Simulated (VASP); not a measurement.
Runs of VASP 6.6.1 on YN. The structure is that of space group P-6m2 (No. 187), or close to it. The cells are those of the table. 

| level | cell | gap on the mesh (eV) | pressure (GPa) |
| --- | --- | --- | --- |
| PBEsol | a = 3.355, b = 3.355, c = 3.053 Å, angles 90.0, 90.0, 120.0°, 2 atoms | 0.01 | (b) |
| PBE | a = 3.402, b = 3.402, c = 3.088 Å, angles 90.0, 90.0, 120.0°, 2 atoms | 0.06 | -5.3 |
| PBE | a = 3.331, b = 3.331, c = 3.035 Å, angles 90.0, 90.0, 120.0°, 2 atoms | 0.06 | 2.7 |
| PBE | a = 3.355, b = 3.355, c = 3.053 Å, angles 90.0, 90.0, 120.0°, 2 atoms | 0.09 | -0.2 |
| PBE | a = 3.355, b = 3.355, c = 3.144 Å, angles 90.0, 90.0, 120.0°, 2 atoms | 0.03 | -4.7 |
| PBE | a = 3.307, b = 3.307, c = 3.017 Å, angles 90.0, 90.0, 120.0°, 2 atoms | (a) | 6.0 |
| PBE | a = 3.378, b = 3.378, c = 3.071 Å, angles 90.0, 90.0, 120.0°, 2 atoms | 0.09 | -2.9 |
| PBE+D3(BJ) | a = 3.355, b = 3.355, c = 3.053 Å, angles 90.0, 90.0, 120.0°, 2 atoms | 0.09 | -3.7 |

Alike in all rows: task single point; potentials or basis VASP PAW PBE potentials, release 64 (Y_sv, N); no spin polarisation; k mesh 12 × 12 × 10; cutoff (eV) 600; smearing gaussian 0.05 eV.

Problem. Fill in the values left out.

Solution. (a) 0.04; (b) -4.9.

Caveats: semilocal functionals underestimate gaps, and a narrow one can read as zero; the cell stands under tension (at least some runs); the PAW data sets were made with another functional, which shifts forces and pressure a little (at least some runs); the stress differs along the axes, from -14 to -0 GPa (at least some runs); the cell stands under pressure (at least some runs); three body term missing (at least some runs).

A k mesh can miss the band edges, and the runs leave out spin-orbit coupling on Y.

Wall times with 2 atoms in the input: PBEsol single point, 29 s; PBE+D3(BJ) single point, 30 s; PBE single point (6 runs), 32 to 34 s each. They ran on one MPI rank of Intel Xeon Platinum 8488C (Sapphire Rapids). Launch command: `mpirun -np 1 vasp_std > vasp.out`. The times give a sense of scale, and aren't a controlled comparison. The hosts were shared with other jobs, which can slow a run.
